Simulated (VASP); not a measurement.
Input of a VASP 6.6.1 run:

File INCAR:

```
PREC = Accurate
ENCUT = 700
EDIFF = 1E-6
ISMEAR = -1
SIGMA = 0.05
LREAL = False
LASPH = True
NELM = 120
ALGO = Normal
ISIF = 2
LWAVE = False
LCHARG = True
GGA = PE
LELF = True
LVHAR = True
NBANDS = 32
GGA_COMPAT = False
```

File KPOINTS:

```
Automatic mesh
0
Gamma
  11 11 11
```

File POSCAR:

```
CoPtO2
1.0
    1.4122699173      0.8153744169      5.9393891094
   -1.4122699173      0.8153744169      5.9393891094
    0.0000000000     -1.6307488338      5.9393891094
Pt Co O
1 1 2
Direct
    0.0000000000      0.0000000000      0.0000000000
    0.5000000000      0.5000000000      0.5000000000
    0.1122440300      0.1122440300      0.1122440300
    0.8877559700      0.8877559700      0.8877559700
```

Potentials or basis: VASP PAW PBE potentials, release 64 (Pt_sv_GW, Co_sv, O).

The run is started by

```bash
$ cat potpaw_PBE.64/Pt_sv_GW/POTCAR potpaw_PBE.64/Co_sv/POTCAR potpaw_PBE.64/O/POTCAR > POTCAR
$ mpirun -np 1 vasp_std > vasp.out
```

Estimate the largest force.

0.075 eV/Å.

Predict the pressure.

5.2 GPa.

Estimate the band gap on the k mesh.

zero (an odd number of electrons rules out a gap without spin polarisation).

Forces on the atoms (eV/Å):
```
Pt   0.000  0.000  0.000
Co   0.000  0.000  0.000
O    0.000  0.000 -0.075
O    0.000  0.000  0.075
```

Caveat: the cell stands under pressure; spin-orbit coupling is left out, which moves the levels of the heavy elements; an odd number of electrons without spin polarisation forces a metal; a magnetic or distorted state may lie lower; the run has no spin polarisation; semilocal functionals often make such compounds metallic where correlation or magnetic order opens a gap, which also shifts bond lengths. Spin polarisation is off, so any magnetic state and its effect on volume and gap are missing.

The PBE single point behind this (4 atoms in its input) needed 29 min on one MPI rank of Intel Xeon Platinum 8375C (Ice Lake). The host was shared with other jobs, which can slow a run.
